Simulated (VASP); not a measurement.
Set up this calculation in VASP 6.6.1, as the native input.

- Task: single point
- Functional: r2SCAN
- Potentials or basis: VASP PAW PBE potentials, release 64 (Cr_pv, Se, Te)
- Cutoff: 520 eV
- k mesh: 12 × 12 × 1
- Occupations: gaussian, width 0.01 eV
- Spin: no spin polarisation
- Dipole correction: yes
- Further INCAR settings: ALGO = Normal; EDIFF = 1e-07; NBANDS = 19

The system is CrTeSe, a slab with vacuum.

```xyz
3
Lattice="3.3515 0.0000 0.0000 -1.6758 2.9025 0.0000 0.0000 0.0000 30.7528" Properties=species:S:1:pos:R:3 pbc="T T T"
Cr    0.0000    1.9350    9.0872
Se    1.6758    0.9675   10.5748
Te    1.6758    0.9675    7.3380
```

These files were run (other wordings do the same):

POSCAR

```
CrTeSe
1.0
    3.3515371127      0.0000000000      0.0000000000
   -1.6757685564      2.9025162813      0.0000000000
    0.0000000000      0.0000000000     30.7528300408
Cr Se Te
1 1 1
Direct
    0.3333333333      0.6666666667      0.2954920614
    0.6666666667      0.3333333333      0.3438641317
    0.6666666667      0.3333333333      0.2386117845
```

INCAR.step1

```
SYSTEM = CrTeSe
ALGO     = Normal         ! electronic algorithm
DIPOL    = 0.5 0.5 0.293
EDIFF    = 1E-4           ! SCF threshold, eV
ENCUT    = 520            ! plane-wave cutoff, eV
GGA      = PE             ! functional
IDIPOL   = 3            
ISMEAR   = 0              ! smearing method
LASPH    = .TRUE.         ! aspherical terms in the spheres
LCHARG   = .FALSE.        ! write CHGCAR
LDIPOL   = .TRUE.       
LREAL    = .FALSE.        ! projectors in reciprocal space
LWAVE    = .TRUE.         ! write WAVECAR
NBANDS   = 19             ! bands
NELM     = 80             ! most SCF steps
PREC     = Accurate       ! precision mode
SIGMA    = 0.01           ! smearing width, eV
```

INCAR.step2

```
SYSTEM = CrTeSe
ALGO     = Normal         ! electronic algorithm
DIPOL    = 0.5 0.5 0.293
EDIFF    = 1E-7           ! SCF threshold, eV
ENCUT    = 520            ! plane-wave cutoff, eV
IDIPOL   = 3            
ISIF     = 2              ! what is computed and relaxed
ISMEAR   = 0              ! smearing method
ISTART   = 1            
LASPH    = .TRUE.         ! aspherical terms in the spheres
LCHARG   = .FALSE.        ! write CHGCAR
LDIPOL   = .TRUE.       
LMIXTAU  = .TRUE.       
LREAL    = .FALSE.        ! projectors in reciprocal space
LWAVE    = .FALSE.        ! write WAVECAR
METAGGA  = R2SCAN         ! meta-GGA
NBANDS   = 19             ! bands
NELM     = 80             ! most SCF steps
PREC     = Accurate       ! precision mode
SIGMA    = 0.01           ! smearing width, eV
```

KPOINTS

```
k-points
0
G
  12 12 1
  0 0 0
```

Potentials or basis: VASP PAW PBE potentials, release 64 (Cr_pv, Se, Te).

The run is started by

```bash
$ cat potpaw_PBE.64/Cr_pv/POTCAR potpaw_PBE.64/Se/POTCAR potpaw_PBE.64/Te/POTCAR > POTCAR
$ cp INCAR.step1 INCAR
$ mpirun -np 1 vasp_std > vasp.out
$ cp INCAR.step2 INCAR
$ mpirun -np 1 vasp_std > vasp.out
```

It gave:

```
Largest force          : 0.006 eV/Å
Band gap on the k mesh : 0.59 eV, indirect (least direct gap 0.66 eV)
```

Caveat: the PAW data sets were made with another functional, which shifts forces and pressure a little; spin-orbit coupling is left out, which moves the levels of the heavy elements.

Run time: 19 min on 1 thread of Oxide Virtual Turin-like Processor, with other jobs on the host, peak memory 0.54 GiB.
